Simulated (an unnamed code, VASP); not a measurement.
## CuPtSO: VASP beside the unnamed code

```xyz
8
Lattice="3.5839 0.0000 0.0000 0.0000 3.5839 0.0000 0.0000 0.0000 7.7064" Properties=species:S:1:pos:R:3 pbc="T T T"
Pt    0.8960    0.8960    1.1128
Pt    2.6879    2.6879    6.5936
Cu    0.8960    2.6879    3.8532
Cu    2.6879    0.8960    3.8532
O     0.8960    2.6879    0.0000
O     2.6879    0.8960    0.0000
S     0.8960    0.8960    5.1324
S     2.6879    2.6879    2.5739
```

Alike in both runs: task single point; functional r2SCAN; k mesh 5 × 5 × 3; collinear spin.

```csv
,VASP,unnamed code
version,VASP 6.6.1,unnamed code
potentials or method,"VASP PAW PBE potentials, release 64 (Pt, Cu, O, S)",PAW plane waves
plane-wave cutoff (eV),660,500
occupations,"fermi-dirac, width 0.1 eV",fermi-dirac
valence electrons in the cell,66,98
```

VASP gave:

| Quantity | Value |
| --- | --- |
| pressure (GPa) | 21.1 |
| traceless stress, the component that is largest in VASP (GPa) | -6.43 |
| rms of the force components (eV/Å) | 0.800 |

Problem. What did the unnamed code give for the same quantities?

Solution. Pressure (GPa): 20.8; traceless stress, the component that is largest in VASP (GPa): -6.31; rms of the force components (eV/Å): 0.806.

VASP's potentials were made for PBE, not for r2SCAN. Atom by atom the forces differ by 0.030 eV/Å (rms over components). VASP's potentials hold 66 valence electrons a cell and the unnamed code's 98, so a difference there can come from the potentials and not from the codes. The unnamed code's warnings: no starting moments.

Spin-orbit coupling is off throughout.
